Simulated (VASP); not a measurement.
# WC: single point with r2SCAN

The system is WC.

```
W C
1.0
     2.91209    0.00000    0.00000
    -1.45605    2.52195    0.00000
     0.00000    0.00000    2.75111
W C
1 1
Direct
  0.00000 0.00000 0.00000
  0.66667 0.33333 0.50000
```

This cell differs from its parent crystal: strain -0.0300 x Voigt [0, 0, 1, 0, 0, 0].

- Program: VASP 6.6.1
- Task: single point
- Functional: r2SCAN
- Potentials or basis: VASP PAW PBE potentials, release 64 (W_sv, C)
- Cutoff: 520 eV
- k mesh: 24 × 24 × 22
- Occupations: gaussian, width 0.15 eV
- Spin: no spin polarisation

```json
{
 "Pressure": "17.1 GPa",
 "Band gap on the k mesh": "zero (bands 9 and 10 overlap by 1.51 eV)"
}
```

Stress tensor (GPa, compression positive):
```
 7.99  0.00  0.00
 0.00  7.99  0.00
 0.00  0.00 35.20
```

Levels at points of the mesh, in eV from the Fermi level:
```tsv
k point	band 6	band 7	band 8	band 9	band 10	band 11	band 12	band 13
(0.00, 0.00, 0.00)	-4.67	-3.88	-3.88	0.43	3.60	3.60	6.24	6.24
(0.50, 0.00, 0.00)	-7.56	-3.88	-3.51	-0.78	2.71	4.67	4.90	7.62
(0.00, 0.00, 0.50)	-9.17	-2.54	-2.54	-0.61	-0.61	4.50	4.70	4.70
(0.50, 0.00, 0.50)	-6.92	-4.92	-4.37	0.32	4.56	5.86	7.21	9.92
```

Wall time 4.8 min on 1 thread of Intel(R) Xeon(R) 6975P-C (Granite Rapids), on a shared host, peak memory 0.33 GiB.

Caveat: the cell differs from its parent crystal (strain -0.0300 x Voigt [0, 0, 1, 0, 0, 0]); the stress differs along the axes, from 8 to 35 GPa; the PAW data sets were made with another functional, which shifts forces and pressure a little; spin-orbit coupling is left out, which moves the levels of the heavy elements.
